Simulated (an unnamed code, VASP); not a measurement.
BeSe in VASP and in the unnamed code

INCAR

```
SYSTEM = BeSe
PREC     = Accurate       ! precision mode
ENCUT    = 600            ! plane-wave cutoff, eV
EDIFF    = 1E-7           ! SCF threshold, eV
ISMEAR   = 0              ! smearing method
SIGMA    = 0.02           ! smearing width, eV
LREAL    = .False.        ! projectors in reciprocal space
LASPH    = .True.         ! aspherical terms in the spheres
NELM     = 120            ! most SCF steps
ALGO     = Normal         ! electronic algorithm
ISIF     = 3              ! what is computed and relaxed
LWAVE    = .False.        ! write WAVECAR
LCHARG   = .False.        ! write CHGCAR
GGA      = PE             ! functional
IBRION   = 2              ! ionic algorithm
NSW      = 100            ! ionic steps
EDIFFG   = -0.01          ! ionic threshold
GGA_COMPAT= .False.      
NELMIN   = 4
```

Contents of KPOINTS:

```
regular mesh
0
Gamma
  4 4 4
  0 0 0
```

The input POSCAR:

```
BeSe
1.0
    0.0000000000      4.8529380407      4.8529380407
    4.8529380407      0.0000000000      4.8529380407
    4.8529380407      4.8529380407      0.0000000000
Be Se
5 5
Direct
    0.2500000000      0.2500000000      0.2500000000
    0.3370278565      0.8876573812      0.8876573812
    0.8876573812      0.3370278565      0.8876573812
    0.8876573812      0.8876573812      0.3370278565
    0.8876573812      0.8876573812      0.8876573812
    0.1209414927      0.1209414927      0.1209414927
    0.1209414927      0.6371755220      0.1209414927
    0.1209414927      0.1209414927      0.6371755220
    0.6371755220      0.1209414927      0.1209414927
    0.7500000000      0.7500000000      0.7500000000
```

Input for the unnamed code:

```yaml
crystal:
  lattice:
    - [0.0, 4.8529380407, 4.8529380407]
    - [4.8529380407, 0.0, 4.8529380407]
    - [4.8529380407, 4.8529380407, 0.0]
  atoms:
    - { symbol: Be, position: [0.25, 0.25, 0.25] }
    - { symbol: Be, position: [0.3370278565, 0.8876573812, 0.8876573812] }
    - { symbol: Be, position: [0.8876573812, 0.3370278565, 0.8876573812] }
    - { symbol: Be, position: [0.8876573812, 0.8876573812, 0.3370278565] }
    - { symbol: Be, position: [0.8876573812, 0.8876573812, 0.8876573812] }
    - { symbol: Se, position: [0.1209414927, 0.1209414927, 0.1209414927] }
    - { symbol: Se, position: [0.1209414927, 0.637175522, 0.1209414927] }
    - { symbol: Se, position: [0.1209414927, 0.1209414927, 0.637175522] }
    - { symbol: Se, position: [0.637175522, 0.1209414927, 0.1209414927] }
    - { symbol: Se, position: [0.75, 0.75, 0.75] }
basis:
  ecutwfc: 420
kpoints:
  mp_grid: { grid: [4, 4, 4] }
hamiltonian:
  xc: pbe
scf:
  occupations: { method: gaussian, width: 0.02 }
output:
  forces: true
  stress: true
  eigenvalues: true
relax:
  adjacent_minimum: "off"
  f_tol: 0.01
  max_steps: 80
  cell: { stress_tol: 0.05 }
```

Alike in both runs: task relaxation of cell and atoms; functional PBE; k mesh 4 × 4 × 4; occupations gaussian, width 0.02 eV; no spin polarisation.

|  | VASP | unnamed code |
| --- | --- | --- |
| version | VASP 6.6.1 | unnamed code |
| potentials or method | VASP PAW PBE potentials, release 64 (Be, Se), cutoff 600 eV | scalar-relativistic, plane waves, PAW |
| valence electrons in the cell | 40 | 90 |

|  | VASP | unnamed code | unnamed code less VASP |
| --- | --- | --- | --- |
| gap on the k mesh at the Fermi level, each at its own relaxed structure (eV) | 2.56 | 2.57 | +0.008 |
| relaxed volume (Å³/atom) | 22.93 | 22.86 | -0.076 |
| relaxed cell length with the largest relative difference (Å) | 6.871 | 6.863 | -0.0076 |

VASP's potentials hold 40 valence electrons a cell and the unnamed code's 90, so a difference there can come from the potentials and not from the codes.

How long it took:

- unnamed code: 22 s of wall time on 1 thread of an Arm Neoverse V1, started by `dft run input.yaml --threads 1 --pin off --max-ram 2560MiB --backend cpu --events-out ev --progress --plain --runs-dir out`.

Each time is that of a single run on a host shared with other jobs, which can slow it. The unnamed code's time covers its whole relaxation, of 2 steps. The unnamed code was a development build.
